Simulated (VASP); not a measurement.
Crystal: CdS.

```xyz
4
Lattice="2.0061 -5.7401 0.0000 2.0061 5.7401 0.0000 0.0000 0.0000 4.4307" Properties=species:S:1:pos:R:3 pbc="T T T"
Cd    2.0061    1.2989    3.3231
Cd    2.0061   -1.2989    1.1077
S     2.0061   -4.0927    1.1077
S     2.0061    4.0927    3.3231
```

```yaml
Program: VASP 6.6.1
Task: relaxation of cell and atoms
Functional: PBEsol
Potentials_or_basis: VASP PAW PBE potentials, release 64 (Cd, S)
Cutoff: 500 eV
k_mesh: 6 × 6 × 6
Occupations: fermi-dirac, width 0.03 eV
Spin: no spin polarisation
```

At the start: pressure -11.3 GPa; volume 25.51 Å³/atom.

Q: Where does the relaxation end?

A: Over 23 steps the energy falls by 383.7 meV/atom and the volume is 21.77 Å³/atom (-14.7 %); space group Cmcm (No. 63, to 0.1 Å) before and after.

Step by step:
```
step  energy change (eV)  largest force (eV/Å)  pressure (GPa)  volume (Å³)
   1              0.0000                0.8841          -11.34       102.04
   2             -1.1551                0.8844            1.37        77.61
   3             -1.1568                0.8550            0.56        78.31
   4             -1.2519                0.4186            1.07        77.73
   5             -1.2795                0.4497            2.02        77.18
   6             -1.3197                0.5166           -0.88        80.20
   7             -1.3213                0.5303           -1.49        80.92
   8             -1.3584                0.4875           -1.28        81.13
   9             -1.4454                0.3389           -0.60        81.75
  10             -1.4724                0.1878            0.77        82.88
  11             -1.4902                0.1877            0.21        82.41
  12             -1.5149                0.1392            0.48        83.16
  13             -1.5197                0.1126            0.74        83.65
  14             -1.5241                0.1669           -1.03        86.55
  15             -1.5255                0.1470           -0.47        85.57
  16             -1.5332                0.0408           -0.08        86.23
  17             -1.5338                0.0342            0.07        86.46
  18             -1.5347                0.0193            0.04        86.87
  19             -1.5347                0.0202            0.04        86.90
  20             -1.5349                0.0159           -0.08        87.14
  21             -1.5349                0.0163           -0.08        87.12
  22             -1.5349                0.0125            0.12        87.00
  23             -1.5349                0.0039            0.01        87.07
```

Final structure:
```
Cd S
1.0
     1.85445   -6.23568    0.00000
     1.85445    6.23568    0.00000
     0.00000    0.00000    3.76462
Cd S
2 2
Direct
  0.34419 0.65581 0.75000
  0.65581 0.34419 0.25000
  0.86841 0.13159 0.25000
  0.13159 0.86841 0.75000
```

Caveat: a cell axis changed by over 15 % at a fixed basis, so the end point is rough; the PAW data sets were made with another functional, which shifts forces and pressure a little.

Time and hardware: the PBEsol cell relaxation behind this (4 atoms in its input) took 41 min (wall time) on one MPI rank of virtual AMD Turin. Command: `mpirun -np 1 vasp_std > vasp.out`. The host was shared with other jobs.
